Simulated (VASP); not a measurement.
# SiC (F-43m) in VASP: a series of runs

SiC is run at these levels: LDA; tasks: single point.

Everything below comes from runs of VASP 6.6.1. Logs are shortened: lines on timing, memory, paths and dates and some standing lists are left out, and cuts for length are marked.

### 1 The cell of the first run

Symmetry: F-43m, No. 216, cubic system. Conventional cell: a = 4.354 Å, b = 4.354 Å, c = 4.354 Å, α = 90.00°, β = 90.00°, γ = 90.00°. Si (site symmetry -43m) has 4 C at 1.89 Å within 2.5 Å. Within 2.5 Å of C (site symmetry -43m) lie 4 Si at 1.89 Å.

### 2 Single point, LDA

INCAR

```
SYSTEM = SiC
PREC = Accurate
ENCUT = 600
EDIFF = 1E-6
ISMEAR = 0
SIGMA = 0.1
LREAL = .FALSE.
LASPH = .TRUE.
NELM = 120
ALGO = Normal
ISIF = 2
LWAVE = .FALSE.
LCHARG = .FALSE.
GGA = CA
NBANDS = 11
GGA_COMPAT = .FALSE.
```

KPOINTS

```
regular mesh
0
G
  8 8 8
  0 0 0
```

POSCAR

```
SiC
1.0
    0.0000000000      2.1769966200      2.1769966200
    2.1769966200      0.0000000000      2.1769966200
    2.1769966200      2.1769966200      0.0000000000
Si C
1 1
Direct
    0.7500000000      0.7500000000      0.7500000000
    0.0000000000      0.0000000000      0.0000000000
```

Potentials or basis: VASP PAW LDA potentials, release 64 (Si, C).

On the command line:

```sh
$ cat potpaw_LDA.64/Si/POTCAR potpaw_LDA.64/C/POTCAR > POTCAR
$ mpirun -np 1 vasp_std > vasp.out
```

OUTCAR:

```text
SYSTEM = SiC
   PREC = Accurate
   ENCUT = 600
   EDIFF = 1E-6
   ISMEAR = 0
   LREAL = .FALSE.
   LASPH = .TRUE.
   NELM = 120
   ISIF = 2
   GGA = CA

 ion  position               nearest neighbor table
   1  0.750  0.750  0.750-   2 1.89   2 1.89   2 1.89   2 1.89
   2  0.000  0.000  0.000-   1 1.89   1 1.89   1 1.89   1 1.89

  LATTYP: Found a face centered cubic cell.
 ALAT       =     4.3539932400

  Lattice vectors:

 A1 = (   0.0000000000,   2.1769966200,   2.1769966200)
 A2 = (   2.1769966200,   0.0000000000,   2.1769966200)
 A3 = (   2.1769966200,   2.1769966200,   0.0000000000)

Analysis of symmetry for initial positions (statically):
=====================================================================
 Subroutine PRICEL returns:
 Original cell was already a primitive cell.

 Routine SETGRP: Setting up the symmetry group for a
 face centered cubic supercell.

 Subroutine GETGRP returns: Found 24 space group operations
 (whereof 24 operations were pure point group operations)
 out of a pool of 48 trial point group operations.

The static configuration has the point symmetry T_d .

Analysis of symmetry for dynamics (positions and initial velocities):
=====================================================================
 Subroutine PRICEL returns:
 Original cell was already a primitive cell.

 Routine SETGRP: Setting up the symmetry group for a
 face centered cubic supercell.

 Subroutine GETGRP returns: Found 24 space group operations
 (whereof 24 operations were pure point group operations)
 out of a pool of 48 trial point group operations.

The dynamic configuration has the point symmetry T_d .

 Subroutine INISYM returns: Found 24 space group operations
 (whereof 24 operations are pure point group operations),
 and found     1 'primitive' translations

----------------------------------------------------------------------------------------

                                     Primitive cell

  volume of cell :      20.6349

  direct lattice vectors                    reciprocal lattice vectors
     0.000000000  2.176996620  2.176996620    -0.229674220  0.229674220  0.229674220
     2.176996620  0.000000000  2.176996620     0.229674220 -0.229674220  0.229674220
     2.176996620  2.176996620  0.000000000     0.229674220  0.229674220 -0.229674220

  length of vectors
     3.078738145  3.078738145  3.078738145     0.397807418  0.397807418  0.397807418

  position of ions in fractional coordinates (direct lattice)
     0.750000000  0.750000000  0.750000000
     0.000000000  0.000000000  0.000000000

  ion indices of the primitive-cell ions
   primitive index   ion index
                 1           1
                 2           2

----------------------------------------------------------------------------------------

 KPOINTS: regular mesh

Automatic generation of k-mesh.
 Grid dimensions read from file:
 generate k-points for:    8    8    8

 Generating k-lattice:

  Cartesian coordinates                     Fractional coordinates (reciprocal lattice)
    -0.028709277  0.028709277  0.028709277     0.125000000  0.000000000  0.000000000
     0.028709277 -0.028709277  0.028709277     0.000000000  0.125000000  0.000000000
     0.028709277  0.028709277 -0.028709277     0.000000000  0.000000000  0.125000000

  Length of vectors
     0.049725927  0.049725927  0.049725927

  Shift w.r.t. Gamma in fractional coordinates (k-lattice)
     0.000000000  0.000000000  0.000000000

 Subroutine IBZKPT returns following result:
 ===========================================

 Found     29 irreducible k-points:

 Following reciprocal coordinates:
            Coordinates               Weight
  0.000000  0.000000  0.000000      1.000000
  0.125000  0.000000  0.000000      8.000000
  0.250000  0.000000  0.000000      8.000000
  0.375000  0.000000  0.000000      8.000000
  0.500000  0.000000  0.000000      4.000000
  0.125000  0.125000  0.000000      6.000000
[... 16 lines left out ...]
  0.500000  0.250000  0.125000     48.000000
 -0.375000  0.250000  0.125000     24.000000
 [... further k-points ...]
   k-points           NKPTS =     29   k-points in BZ     NKDIM =     29   number of bands    NBANDS=     11
   number of dos      NEDOS =    301   number of ions     NIONS =      2
   total plane-waves  NPLWV =  21952
   dimension x,y,z NGX =    28 NGY =   28 NGZ =   28
   dimension x,y,z NGXF=    56 NGYF=   56 NGZF=   56
   ions per type =               1   1
   NGX,Y,Z   is equivalent  to a cutoff of  15.12, 15.12, 15.12 a.u.
   NGXF,Y,Z  is equivalent  to a cutoff of  30.24, 30.24, 30.24 a.u.
 SYSTEM =  SiC
   PREC   = accura    normal or accurate (medium, high low for compatibility)
   ISTART =      0    job   : 0-new  1-cont  2-samecut
   ICHARG =      2    charge: 1-file 2-atom 10-const
   ISPIN  =      1    spin polarized calculation?
   LNONCOLLINEAR =      F non collinear calculations
   LSORBIT =      F    spin-orbit coupling
   LASPH  =      T    aspherical Exc in radial PAW
   ENCUT  =  600.0 eV  44.10 Ry    6.64 a.u.   6.15  6.15  6.15*2*pi/ulx,y,z
   NELM   =    120;   NELMIN=  2; NELMDL= -5     # of ELM steps
   EDIFF  = 0.1E-05   stopping-criterion for ELM
   LREAL  =      F    real-space projection
   EDIFFG = 0.1E-04   stopping-criterion for IOM
   NSW    =      0    number of steps for IOM
   IBRION =     -1    ionic relax: 0-MD 1-quasi-New 2-CG
   NFREE  =      0    steps in history (QN), initial steepest desc. (CG)
   ISIF   =      2    stress and relaxation
   ISYM   =      2    0-nonsym 1-usesym 2-fastsym
   POTIM  = 0.5000    time-step for ionic-motion
   TEBEG  =    0.0;   TEEND  =   0.0 temperature during run
   PSTRESS=    0.0 pullay stress
   NELECT =       8.0000    total number of electrons
   NUPDOWN=      -1.0000    fix difference up-down
   EMIN   =  10.00;   EMAX   =-10.00  energy-range for DOS
   EFERMI =   0.00;   METHOD = LEGACY
   ISMEAR =     0;   SIGMA  =   0.10  broadening in eV -4-tet -1-fermi 0-gaus
   EFERMI_NEDOS =   21; number of points for ismear=-14 and -15
   IALGO  =     38    algorithm
   IMIX   =      4    mixing-type and parameters
     AMIX     =   0.40;   BMIX     =  1.00
     AMIX_MAG =   1.60;   BMIX_MAG =  1.00
  volume/ion in A,a.u.               =      10.32        69.63
  Fermi-wavevector in a.u.,A,eV,Ry     =   1.193723  2.255810 19.387972  1.424976
  Thomas-Fermi vector in A             =   2.329731
   LORBIT       =      0    0 simple, 1 ext, 2 COOP (PROOUT), +10 PAW based schemes
   GGA     = CA    functional components
   LHFCALC =     F    Hartree Fock is set to
   AEXX    =    0.0000 exact exchange contribution
   IVDW    =     0    specifies the selected vdW correction
   LEPSILON=     F    determine dielectric tensor
   LRPA    =     F    only Hartree local field effects (RPA)
 non-spin polarized calculation
 Gauss-broadening in eV      SIGMA  =   0.10
  energy-cutoff  :      600.00
  volume of cell :       20.63
 maximum number of plane-waves:       701
 NGX is ok and might be reduce to    28

 number of electron       8.0000000 magnetization

 Free energy of the ion-electron system (eV)
  ---------------------------------------------------
  ext. energy  EPLUGINS =         0.00000000
  ---------------------------------------------------
  free energy    TOTEN  =       -16.64020572 eV

  energy without entropy =      -16.64020572  energy(sigma->0) =      -16.64020572

 E-fermi :   8.6216     XC(G=0): -11.5682

 val. band max:        8.0931217202   @ k =   0.0000   0.0000   0.0000
 cond. band min:       9.3950460700   @ k =   0.5000   0.5000   0.0000
 fundamental gap:      1.3019243497
 Fermi energy:         8.6216360089

 k-point     1 :       0.0000    0.0000    0.0000
  band No.  band energies     occupation
      1      -7.2444      2.00000
      2       8.0931      2.00000
      3       8.0931      2.00000
      4       8.0931      2.00000
      5      14.4167      0.00000
      6      15.3037      0.00000
      7      15.3037      0.00000
      8      15.3037      0.00000
      9      22.5687      0.00000
     10      22.5687      0.00000
     11      24.3059      0.00000

 k-point     2 :       0.1250    0.0000    0.0000
  band No.  band energies     occupation
      1      -6.9380      2.00000
      2       6.6222      2.00000
      3       7.8910      2.00000
      4       7.8910      2.00000
      5      14.5739      0.00000
      6      15.6543      0.00000
      7      15.6543      0.00000
      8      15.8750      0.00000
      9      21.3288      0.00000
     10      21.3288      0.00000
     11      23.9648      0.00000

 k-point     3 :       0.2500    0.0000    0.0000
  band No.  band energies     occupation
      1      -6.0405      2.00000
      2       3.8175      2.00000
      3       7.4845      2.00000
      4       7.4845      2.00000
      5      14.0594      0.00000
      6      15.9067      0.00000
      7      15.9067      0.00000
      8      17.3700      0.00000
      9      21.1442      0.00000
     10      21.1442      0.00000
     11      23.0693      0.00000

 k-point     4 :       0.3750    0.0000    0.0000
  band No.  band energies     occupation
      1      -4.6677      2.00000
      2       1.0634      2.00000
      3       7.1570      2.00000
      4       7.1570      2.00000
      5      13.6482      0.00000
      6      15.4850      0.00000
      7      15.4850      0.00000
      8      18.0021      0.00000
      9      23.1055      0.00000
     10      23.1055      0.00000
     11      23.4347      0.00000
[... 239 lines left out ...]
 k-point    22 :       0.3750    0.2500    0.1250
  band No.  band energies     occupation
      1      -5.2597      2.00000
      2       3.6477      2.00000
      3       5.2146      2.00000
      4       6.8156      2.00000
      5      13.3805      0.00000
      6      15.6420      0.00000
      7      16.4880      0.00000
      8      18.0556      0.00000
      9      20.2460      0.00000
     10      23.9690      0.00000
     11      27.4160      0.00000

 k-point    23 :       0.5000    0.2500    0.1250
  band No.  band energies     occupation
      1      -3.9375      2.00000
      2       1.5931      2.00000
      3       4.4844      2.00000
      4       6.1595      2.00000
      5      13.3181      0.00000
      6      15.6172      0.00000
      7      17.1970      0.00000
      8      18.4448      0.00000
      9      21.3486      0.00000
     10      24.4404      0.00000
     11      27.2970      0.00000

 k-point    24 :      -0.3750    0.2500    0.1250
  band No.  band energies     occupation
      1      -2.9557      2.00000
      2       0.2369      2.00000
      3       4.3791      2.00000
      4       5.8190      2.00000
      5      13.2580      0.00000
      6      15.3063      0.00000
      7      18.1431      0.00000
      8      18.9764      0.00000
      9      21.3774      0.00000
     10      24.1966      0.00000
     11      27.2590      0.00000

 [... further k-points ...]

------------------------ aborting loop because EDIFF is reached ----------------------------------------

  FORCE on cell =-STRESS in cart. coord.  units (eV):
  Direction    XX          YY          ZZ          XY          YZ          ZX
  --------------------------------------------------------------------------------------
  -------------------------------------------------------------------------------------
  Total       -0.4611809     -0.4611809     -0.4611809     -0.0000000      0.0000000      0.0000000
  in kB      -35.8078842    -35.8078842    -35.8078842     -0.0000000      0.0000000      0.0000000
  external PRESSURE =     -35.8078842 kB  Pullay stress =       0.0000000 kB

 VOLUME and BASIS-vectors are now :
 -----------------------------------------------------------------------------
  energy-cutoff  :      600.00
  volume of cell :       20.63
      direct lattice vectors                 reciprocal lattice vectors
     0.000000000  2.176996620  2.176996620    -0.229674220  0.229674220  0.229674220
     2.176996620  0.000000000  2.176996620     0.229674220 -0.229674220  0.229674220
     2.176996620  2.176996620  0.000000000     0.229674220  0.229674220 -0.229674220

 POSITION                                       TOTAL-FORCE (eV/Angst)
 -----------------------------------------------------------------------------------
      3.26549      3.26549      3.26549         0.000000      0.000000      0.000000
      0.00000      0.00000      0.00000        -0.000000     -0.000000     -0.000000
 -----------------------------------------------------------------------------------
    total drift:                               -0.000000     -0.000000     -0.000000

  FREE ENERGIE OF THE ION-ELECTRON SYSTEM (eV)
  ---------------------------------------------------
  free  energy   TOTEN  =       -16.6402057184 eV

  energy  without entropy=      -16.6402057184  energy(sigma->0) =      -16.64020572
```

Wall time 5.9 s (1 thread of Intel Xeon 8481C, shared host); peak memory 0.13 GiB.

Results:

| Item | Value |
| --- | --- |
| Free energy | -16.6402 eV |
| Pressure | -3.6 GPa |
| Band gap on the k mesh | 1.30 eV (least direct gap 4.50 eV) |

Levels at points of the mesh, in eV from the valence-band top:
| k point | band 1 | band 2 | band 3 | band 4 | band 5 | band 6 | band 7 | band 8 |
| --- | --- | --- | --- | --- | --- | --- | --- | --- |
| (0.00, 0.00, 0.00) | -15.34 | 0.00 | 0.00 | 0.00 | 6.32 | 7.21 | 7.21 | 7.21 |
| (0.50, 0.00, 0.00) | -11.71 | -8.57 | -1.06 | -1.06 | 5.42 | 7.14 | 7.14 | 9.93 |
| (0.50, 0.50, 0.00) | -10.22 | -7.82 | -3.20 | -3.20 | 1.30 | 4.20 | 13.86 | 13.86 |

Caveat: the cell stands under tension.

### 3 Single point, LDA

This run uses another cell than the first one, of 10.14 Å³/atom.

INCAR

```
SYSTEM = SiC
  PREC = Accurate
  ENCUT = 600
  EDIFF = 1E-6
  ISMEAR = 0
  SIGMA = 0.01
  LREAL = .False.
  LASPH = .True.
  NELM = 120
  ALGO = Normal
  ISIF = 2
  LWAVE = .False.
  LCHARG = .False.
  NBANDS = 11
  GGA_COMPAT = .False.
```

KPOINTS

```
regular mesh
0
Gamma
  10 10 10
  0 0 0
```

POSCAR

```
SiC
1.0
    0.0000000000      2.1645570201      2.1645570201
    2.1645570201      0.0000000000      2.1645570201
    2.1645570201      2.1645570201      0.0000000000
Si C
1 1
Direct
    0.7500000000      0.7500000000      0.7500000000
    0.0000000000      0.0000000000      0.0000000000
```

Potentials or basis: VASP PAW LDA potentials, release 64 (Si, C).

On the command line:

```sh
$ cat potpaw_LDA.64/Si/POTCAR potpaw_LDA.64/C/POTCAR > POTCAR
$ mpirun -np 1 vasp_std > vasp.out
```

It took 4.9 s on 1 thread of Intel Xeon (Emerald Rapids), shared host; peak memory 0.13 GiB.

The run converged. Its results:

```
Free energy            : -16.6446 eV
Pressure               : 0.2 GPa
Band gap on the k mesh : 1.29 eV (least direct gap 4.52 eV)
```

Levels at points of the mesh, in eV from the valence-band top:
| k point | band 1 | band 2 | band 3 | band 4 | band 5 | band 6 | band 7 | band 8 |
| --- | --- | --- | --- | --- | --- | --- | --- | --- |
| (0.00, 0.00, 0.00) | -15.47 | 0.00 | 0.00 | 0.00 | 6.53 | 7.33 | 7.33 | 7.33 |
| (0.50, 0.00, 0.00) | -11.78 | -8.67 | -1.06 | -1.06 | 5.57 | 7.21 | 7.21 | 10.03 |
| (0.50, 0.50, 0.00) | -10.28 | -7.88 | -3.23 | -3.23 | 1.29 | 4.26 | 14.06 | 14.06 |

A k mesh can miss the band edges.

### 4 Single point, LDA

This run uses another cell than the first one, of 10.14 Å³/atom.

INCAR

```
PREC = Accurate ; ENCUT = 600
EDIFF = 1E-6 ; ISMEAR = 0
SIGMA = 0.02 ; LREAL = F
LASPH = T ; NELM = 120
ALGO = Normal ; ISIF = 2
LWAVE = F ; LCHARG = F
NBANDS = 11 ; GGA_COMPAT = F
```

KPOINTS

```
Automatic mesh
0
Gamma
  10 10 10
```

POSCAR is that of step 3.

On the command line:

```sh
$ cat potpaw_LDA.64/Si/POTCAR potpaw_LDA.64/C/POTCAR > POTCAR
$ mpirun -np 1 vasp_std > vasp.out
```

Wall time 5.7 s (1 thread of Intel Xeon 8481C, shared host); peak memory 0.13 GiB.

Results (log left out):

* Free energy: -16.6446 eV
* Pressure: 0.2 GPa
* Band gap on the k mesh: 1.29 eV (least direct gap 4.52 eV)

Levels at points of the mesh, in eV from the valence-band top:
```
           k point  band 1  band 2  band 3  band 4  band 5  band 6  band 7  band 8  band 9
(0.00, 0.00, 0.00)  -15.47    0.00    0.00    0.00    6.53    7.33    7.33    7.33   14.58
(0.50, 0.00, 0.00)  -11.78   -8.67   -1.06   -1.06    5.57    7.21    7.21   10.03   16.17
(0.50, 0.50, 0.00)  -10.28   -7.88   -3.23   -3.23    1.29    4.26   14.06   14.06   14.82
```

A k mesh can miss the band edges.

### 5 The runs side by side

```csv
cell,k mesh,smearing,gap on the mesh (eV),pressure (GPa)
"a = 3.079 Å, angles 60.0°, 2 atoms",8 × 8 × 8,gaussian 0.1 eV,1.30,-3.6
"a = 3.061 Å, angles 60.0°, 2 atoms",10 × 10 × 10,gaussian 0.01 eV,1.29,0.2
"a = 3.061 Å, angles 60.0°, 2 atoms",10 × 10 × 10,gaussian 0.02 eV,1.29,0.2
```

Alike in all rows: task single point; level LDA; potentials or basis VASP PAW LDA potentials, release 64 (Si, C); no spin polarisation; cutoff (eV) 600.

Caveats: the cell stands under tension (at least some runs).

Total energies depend on the potentials used, so only differences within one code and one set of settings carry meaning.
